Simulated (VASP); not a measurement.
# HfO2 in VASP: further runs

HfO2 is run at these levels: PBE+D3(BJ); tasks: single point.

Everything below comes from runs of VASP 6.6.1. Logs are shortened: lines on timing, memory, paths and dates and some standing lists are left out, and cuts for length are marked.

### 1 The cell of the first run

The cell holds a slab with vacuum, 3 atoms: a = 2.983 Å, b = 2.983 Å, c = 32.000 Å, α = 90.00°, β = 90.00°, γ = 120.00°.

### 2 Single point, PBE+D3(BJ)

File INCAR:

```
PREC = Accurate
ENCUT = 520
EDIFF = 1E-6
ISMEAR = 0
SIGMA = 0.02
LREAL = F
LASPH = T
NELM = 120
ALGO = Normal
ISIF = 2
LWAVE = F
LCHARG = F
LDIPOL = T
IDIPOL = 3
DIPOL = 0.5 0.5 0.500
GGA = PE
IVDW = 12
NBANDS = 18
GGA_COMPAT = F
NELMDL = -8
```

File KPOINTS:

```
regular mesh
0
Gamma
  9 9 1
```

File POSCAR:

```
HfO2
1.0
    2.9830000000      0.0000000000      0.0000000000
   -1.4915000000      2.5833537795      0.0000000000
    0.0000000000      0.0000000000     32.0000000000
Hf O
1 2
Direct
    0.0000000000      0.0000000000      0.5000000000
    0.3333333333      0.6666666667      0.5335937500
    0.6666666667      0.3333333333      0.4664062500
```

Potentials or basis: VASP PAW PBE potentials, release 64 (Hf_pv, O).

Run with:

```bash
$ cat potpaw_PBE.64/Hf_pv/POTCAR potpaw_PBE.64/O/POTCAR > POTCAR
$ mpirun -np 1 vasp_std > vasp.out
```

OUTCAR:

```text
PREC = Accurate
   ENCUT = 520
   EDIFF = 1E-6
   ISMEAR = 0
   LREAL = F
   LASPH = T
   NELM = 120
   ISIF = 2
   GGA = PE
   IVDW = 12
   NELMDL = -8
 IVDW          = 12

 ion  position               nearest neighbor table
   1  0.000  0.000  0.500-   2 2.03   3 2.03   3 2.03   2 2.03   3 2.03   2 2.03
   2  0.333  0.667  0.534-   1 2.03   1 2.03   1 2.03
   3  0.667  0.333  0.466-   1 2.03   1 2.03   1 2.03

  LATTYP: Found a hexagonal cell.
 ALAT       =     2.9830000000
 C/A-ratio  =    10.7274555816

  Lattice vectors:

 A1 = (   2.9830000000,   0.0000000000,   0.0000000000)
 A2 = (  -1.4915000000,   2.5833537795,   0.0000000000)
 A3 = (   0.0000000000,   0.0000000000,  32.0000000000)

Analysis of symmetry for initial positions (statically):
=====================================================================
 Subroutine PRICEL returns:
 Original cell was already a primitive cell.

 Routine SETGRP: Setting up the symmetry group for a
 hexagonal supercell.

 Subroutine GETGRP returns: Found 12 space group operations
 (whereof 12 operations were pure point group operations)
 out of a pool of 24 trial point group operations.

The static configuration has the point symmetry D_3d.

Analysis of symmetry for dynamics (positions and initial velocities):
=====================================================================
 Subroutine PRICEL returns:
 Original cell was already a primitive cell.

 Routine SETGRP: Setting up the symmetry group for a
 hexagonal supercell.

 Subroutine GETGRP returns: Found 12 space group operations
 (whereof 12 operations were pure point group operations)
 out of a pool of 24 trial point group operations.

The dynamic configuration has the point symmetry D_3d.

 Subroutine INISYM returns: Found 12 space group operations
 (whereof 12 operations are pure point group operations),
 and found     1 'primitive' translations

----------------------------------------------------------------------------------------

                                     Primitive cell

  volume of cell :     246.5966

  direct lattice vectors                    reciprocal lattice vectors
     2.983000000  0.000000000  0.000000000     0.335232987  0.193546855  0.000000000
    -1.491500000  2.583353779  0.000000000     0.000000000  0.387093710  0.000000000
     0.000000000  0.000000000 32.000000000     0.000000000  0.000000000  0.031250000

  length of vectors
     2.983000000  2.983000000 32.000000000     0.387093710  0.387093710  0.031250000

  position of ions in fractional coordinates (direct lattice)
     0.000000000  0.000000000  0.500000000
     0.333333333  0.666666667  0.533593750
     0.666666667  0.333333333  0.466406250

  ion indices of the primitive-cell ions
   primitive index   ion index
                 1           1
                 2           2
                 3           3

----------------------------------------------------------------------------------------

 KPOINTS: regular mesh

Automatic generation of k-mesh.
 Grid dimensions read from file:
 generate k-points for:    9    9    1

 Generating k-lattice:

  Cartesian coordinates                     Fractional coordinates (reciprocal lattice)
     0.037248110  0.021505206  0.000000000     0.111111111  0.000000000  0.000000000
     0.000000000  0.043010412  0.000000000     0.000000000  0.111111111  0.000000000
     0.000000000  0.000000000  0.031250000     0.000000000  0.000000000  1.000000000

  Length of vectors
     0.043010412  0.043010412  0.031250000

  Shift w.r.t. Gamma in fractional coordinates (k-lattice)
     0.000000000  0.000000000  0.000000000

 Subroutine IBZKPT returns following result:
 ===========================================

 Found     12 irreducible k-points:

 Following reciprocal coordinates:
            Coordinates               Weight
  0.000000  0.000000  0.000000      1.000000
  0.111111 -0.000000  0.000000      6.000000
  0.222222  0.000000  0.000000      6.000000
  0.333333  0.000000  0.000000      6.000000
  0.444444  0.000000  0.000000      6.000000
  0.111111  0.111111  0.000000      6.000000
  0.222222  0.111111  0.000000     12.000000
  0.333333  0.111111  0.000000     12.000000
  0.444444  0.111111  0.000000      6.000000
  0.222222  0.222222  0.000000      6.000000
  0.333333  0.222222  0.000000     12.000000
  0.333333  0.333333  0.000000      2.000000
   k-points           NKPTS =     12   k-points in BZ     NKDIM =     12   number of bands    NBANDS=     18
   number of dos      NEDOS =    301   number of ions     NIONS =      3
   total plane-waves  NPLWV = 138240
   dimension x,y,z NGX =    24 NGY =   24 NGZ =  240
   dimension x,y,z NGXF=    48 NGYF=   48 NGZF=  480
   ions per type =               1   2
   NGX,Y,Z   is equivalent  to a cutoff of  13.38, 13.38, 12.47 a.u.
   NGXF,Y,Z  is equivalent  to a cutoff of  26.75, 26.75, 24.94 a.u.
 SYSTEM =  unknown system
   PREC   = accura    normal or accurate (medium, high low for compatibility)
   ISTART =      0    job   : 0-new  1-cont  2-samecut
   ICHARG =      2    charge: 1-file 2-atom 10-const
   ISPIN  =      1    spin polarized calculation?
   LNONCOLLINEAR =      F non collinear calculations
   LSORBIT =      F    spin-orbit coupling
   LASPH  =      T    aspherical Exc in radial PAW
   ENCUT  =  520.0 eV  38.22 Ry    6.18 a.u.   5.55  5.55 59.50*2*pi/ulx,y,z
   NELM   =    120;   NELMIN=  2; NELMDL= -8     # of ELM steps
   EDIFF  = 0.1E-05   stopping-criterion for ELM
   LREAL  =      F    real-space projection
[... 7 lines left out ...]
   TEBEG  =    0.0;   TEEND  =   0.0 temperature during run
   PSTRESS=    0.0 pullay stress
   NELECT =      22.0000    total number of electrons
   NUPDOWN=      -1.0000    fix difference up-down
   EMIN   =  10.00;   EMAX   =-10.00  energy-range for DOS
   EFERMI =   0.00;   METHOD = LEGACY
   ISMEAR =     0;   SIGMA  =   0.02  broadening in eV -4-tet -1-fermi 0-gaus
   EFERMI_NEDOS =   21; number of points for ismear=-14 and -15
   IALGO  =     38    algorithm
   IMIX   =      4    mixing-type and parameters
     AMIX     =   0.40;   BMIX     =  1.00
     AMIX_MAG =   1.60;   BMIX_MAG =  1.00
  volume/ion in A,a.u.               =      82.20       554.71
  Fermi-wavevector in a.u.,A,eV,Ry     =   0.731510  1.382353  7.280563  0.535106
  Thomas-Fermi vector in A             =   1.823744
   LORBIT       =      0    0 simple, 1 ext, 2 COOP (PROOUT), +10 PAW based schemes
   GGA     = PE    functional components
   LHFCALC =     F    Hartree Fock is set to
   AEXX    =    0.0000 exact exchange contribution
   IVDW    =    12    specifies the selected vdW correction
   LEPSILON=     F    determine dielectric tensor
   LRPA    =     F    only Hartree local field effects (RPA)
 non-spin polarized calculation
 Gauss-broadening in eV      SIGMA  =   0.02
  energy-cutoff  :      520.00
  volume of cell :      246.60
 maximum number of plane-waves:      6731
 NGX is ok and might be reduce to    24
   NGX = 11   NGY = 11   NGZ =119

 dipolmoment           0.000000      0.000000      0.000000 electrons x Angstroem

 number of electron      22.0000001 magnetization

 dipolmoment           0.000000      0.000000     -0.000000 electrons x Angstroem

 Free energy of the ion-electron system (eV)
  ---------------------------------------------------
  ext. energy  EPLUGINS =         0.00000000
  ---------------------------------------------------
  free energy    TOTEN  =       -28.98604048 eV

  energy without entropy =      -28.98604048  energy(sigma->0) =      -28.98604048

 E-fermi :  -6.9682     XC(G=0):  -1.9030

 val. band max:       -7.1808016697   @ k =   0.2222   0.1111   0.0000
 cond. band min:      -2.6088946644   @ k =   0.4444   0.0000   0.0000
 fundamental gap:      4.5719070053
 Fermi energy:        -6.9682122089

 k-point     1 :       0.0000    0.0000    0.0000
  band No.  band energies     occupation
      1     -35.5751      2.00000
      2     -34.7834      2.00000
      3     -34.7834      2.00000
      4     -24.4819      2.00000
      5     -22.2391      2.00000
      6     -11.0521      2.00000
[... 10 lines left out ...]
     17       1.4506      0.00000
     18       1.8282      0.00000

 k-point     2 :       0.1111   -0.0000    0.0000
  band No.  band energies     occupation
      1     -35.5260      2.00000
      2     -35.0045      2.00000
      3     -34.8211      2.00000
      4     -24.1969      2.00000
      5     -22.4145      2.00000
      6     -10.8258      2.00000
[... 10 lines left out ...]
     17       1.7329      0.00000
     18       1.9472      0.00000

 k-point     3 :       0.2222    0.0000    0.0000
  band No.  band energies     occupation
      1     -35.5350      2.00000
      2     -35.3815      2.00000
      3     -34.9151      2.00000
      4     -23.6015      2.00000
      5     -22.7557      2.00000
      6     -10.7359      2.00000
[... 10 lines left out ...]
     17       2.5729      0.00000
     18       2.7274      0.00000

 k-point     4 :       0.3333    0.0000    0.0000
  band No.  band energies     occupation
      1     -36.0515      2.00000
      2     -35.2354      2.00000
      3     -35.0196      2.00000
      4     -23.6151      2.00000
      5     -22.4738      2.00000
      6     -11.1229      2.00000
[... 123 lines left out ...]
      4     -23.2413      2.00000
      5     -22.7164      2.00000
      6     -10.6291      2.00000
[... 10 lines left out ...]
     17       4.7285      0.00000
     18       4.8936      0.00000

 k-point    11 :       0.3333    0.2222    0.0000
  band No.  band energies     occupation
      1     -36.1575      2.00000
      2     -35.5358      2.00000
      3     -35.0907      2.00000
      4     -23.3210      2.00000
      5     -22.5027      2.00000
      6     -10.8016      2.00000
[... 10 lines left out ...]
     17       5.9009      0.00000
     18       6.3619      0.00000

 k-point    12 :       0.3333    0.3333    0.0000
  band No.  band energies     occupation
      1     -35.9077      2.00000
      2     -35.9077      2.00000
      3     -35.0674      2.00000
      4     -22.8885      2.00000
      5     -22.8885      2.00000
      6     -10.1086      2.00000
[... 10 lines left out ...]
     17       6.8748      0.00000
     18       7.5689      0.00000

------------------------ aborting loop because EDIFF is reached ----------------------------------------

 vacuum level on the upper side and lower side of the slab       (xc-potential included)        -0.008        -0.008

 Edisp (eV)   -0.38156

 E8    (eV) :    -0.1738

  FORCE on cell =-STRESS in cart. coord.  units (eV):
  Direction    XX          YY          ZZ          XY          YZ          ZX
  --------------------------------------------------------------------------------------
  -------------------------------------------------------------------------------------
  Total      10.56261    10.56261     0.58549     0.00000     0.00000     0.00000
  in kB      68.62696    68.62696     3.80400     0.00000     0.00000     0.00000
  external pressure =       47.02 kB  Pullay stress =        0.00 kB

 VOLUME and BASIS-vectors are now :
 -----------------------------------------------------------------------------
  energy-cutoff  :      520.00
  volume of cell :      246.60
      direct lattice vectors                 reciprocal lattice vectors
     2.983000000  0.000000000  0.000000000     0.335232987  0.193546855  0.000000000
    -1.491500000  2.583353779  0.000000000     0.000000000  0.387093710  0.000000000
     0.000000000  0.000000000 32.000000000     0.000000000  0.000000000  0.031250000

 POSITION                                       TOTAL-FORCE (eV/Angst)
 -----------------------------------------------------------------------------------
      0.00000      0.00000     16.00000         0.000000      0.000000      0.000000
     -0.00000      1.72224     17.07500         0.000000      0.000000      0.295772
      1.49150      0.86112     14.92500        -0.000000     -0.000000     -0.295772
 -----------------------------------------------------------------------------------
    total drift:                                0.000000      0.000000     -0.000000

  FREE ENERGIE OF THE ION-ELECTRON SYSTEM (eV)
  ---------------------------------------------------
  free  energy   TOTEN  =       -29.3676017259 eV

  energy  without entropy=      -29.3676017259  energy(sigma->0) =      -29.36760173

 vacuum level on the upper side and lower side of the slab         1.463         1.463
```

Wall time 49 s (1 thread of Intel Xeon 6975P-C (Granite Rapids), shared host); peak memory 0.39 GiB.

What came out:

```
Free energy                : -29.3676 eV
Largest force              : 0.296 eV/Å
Band gap on the k mesh     : 4.57 eV (least direct gap 5.00 eV)
Dispersion energy per atom : -0.127 eV
```

Forces on the atoms (eV/Å):
```
Hf   0.000  0.000  0.000
O    0.000  0.000  0.296
O    0.000  0.000 -0.296
```

Levels at points of the mesh, in eV from the valence-band top:
```csv
k point,band 9,band 10,band 11,band 12,band 13,band 14
"(0.00, 0.00, 0.00)",-0.76,-0.01,-0.01,5.85,5.85,7.27
```

Caveat: spin-orbit coupling is left out, which moves the levels of the heavy elements.

### 3 Single point, PBE+D3(BJ)

File INCAR:

```
ALGO = Normal ; DIPOL = 0.5 0.5 0.500
EDIFF = 1E-6 ; ENCUT = 520
GGA = PE ; GGA_COMPAT = F
IDIPOL = 3 ; ISIF = 2
ISMEAR = 0 ; IVDW = 12
LASPH = T ; LCHARG = F
LDIPOL = T ; LREAL = F
LWAVE = F ; NBANDS = 18
NELM = 120 ; NELMDL = -8
PREC = Accurate ; SIGMA = 0.02
```

File KPOINTS:

```
k-points
0
Gamma
  9 9 1
```

File POSCAR:

```
HfO2
1.0
    2.9830000000      0.0000000000      0.0000000000
   -1.4915000000      2.5833537795      0.0000000000
    0.0000000000      0.0000000000     32.0000000000
Hf O
1 2
Direct
    0.0000000000      0.0000000000      0.5000000000
    0.3333333333      0.6666666667      0.5283125000
    0.6666666667      0.3333333333      0.4716875000
```

Potentials or basis: VASP PAW PBE potentials, release 64 (Hf_pv, O).

Run with:

```bash
$ cat potpaw_PBE.64/Hf_pv/POTCAR potpaw_PBE.64/O/POTCAR > POTCAR
$ mpirun -np 1 vasp_std > vasp.out
```

Wall time 47 s (1 thread of Intel Xeon 6975P-C (Granite Rapids), shared host); peak memory 0.39 GiB.

Results (log left out):

```yaml
Free_energy: -28.5662 eV
Largest_force: 4.589 eV/Å
Band_gap_on_the_k_mesh: 5.89 eV (least direct gap 6.15 eV)
Dispersion_energy_per_atom: -0.129 eV
```

Forces in eV/Å, atoms in the order of the input:
```
Hf   0.000  0.000  0.000
O    0.000  0.000  4.589
O    0.000  0.000 -4.589
```

Levels at points of the mesh, in eV from the valence-band top:
| k point | band 9 | band 10 | band 11 | band 12 | band 13 | band 14 |
| --- | --- | --- | --- | --- | --- | --- |
| (0.00, 0.00, 0.00) | -1.09 | -0.09 | -0.09 | 6.25 | 6.25 | 6.88 |

Caveat: spin-orbit coupling is left out, which moves the levels of the heavy elements.

### 4 Single point, PBE+D3(BJ)

INCAR is that of step 3.

KPOINTS is that of step 3.

File POSCAR:

```
HfO2
1.0
    2.9830000000      0.0000000000      0.0000000000
   -1.4915000000      2.5833537795      0.0000000000
    0.0000000000      0.0000000000     32.0000000000
Hf O
1 2
Direct
    0.0000000000      0.0000000000      0.5000000000
    0.3333333333      0.6666666667      0.5304218750
    0.6666666667      0.3333333333      0.4695781250
```

Run with:

```bash
$ cat potpaw_PBE.64/Hf_pv/POTCAR potpaw_PBE.64/O/POTCAR > POTCAR
$ mpirun -np 1 vasp_std > vasp.out
```

It took 47 s on 1 thread of Intel Xeon 6975P-C (Granite Rapids), shared host; peak memory 0.38 GiB.

Results (log left out):

```yaml
Free_energy: -29.0617 eV
Largest_force: 2.773 eV/Å
Band_gap_on_the_k_mesh: 5.36 eV (least direct gap 5.69 eV)
Dispersion_energy_per_atom: -0.129 eV
```

Forces on the atoms (eV/Å):
```
Hf   0.000  0.000  0.000
O    0.000  0.000  2.773
O    0.000  0.000 -2.773
```

Levels at points of the mesh, in eV from the valence-band top:
| k point | band 8 | band 9 | band 10 | band 11 | band 12 | band 13 | band 14 | band 15 |
| --- | --- | --- | --- | --- | --- | --- | --- | --- |
| (0.00, 0.00, 0.00) | -4.01 | -0.94 | -0.09 | -0.09 | 6.11 | 6.11 | 7.10 | 7.83 |

Caveat: spin-orbit coupling is left out, which moves the levels of the heavy elements.

### 5 Overview

```csv
cell,gap on the mesh (eV),largest force (eV/Å)
"as given, atomic positions A",4.57,0.30
"as given, atomic positions B",5.89,4.59
"as given, atomic positions C",5.36,2.77
```

Alike in all rows: task single point; level PBE+D3(BJ); potentials or basis VASP PAW PBE potentials, release 64 (Hf_pv, O); no spin polarisation; k mesh 9 × 9 × 1; cutoff (eV) 520; smearing gaussian 0.02 eV.

Caveats: spin-orbit coupling is left out, which moves the levels of the heavy elements.

Total energies depend on the potentials used, so only differences within one code and one set of settings carry meaning.
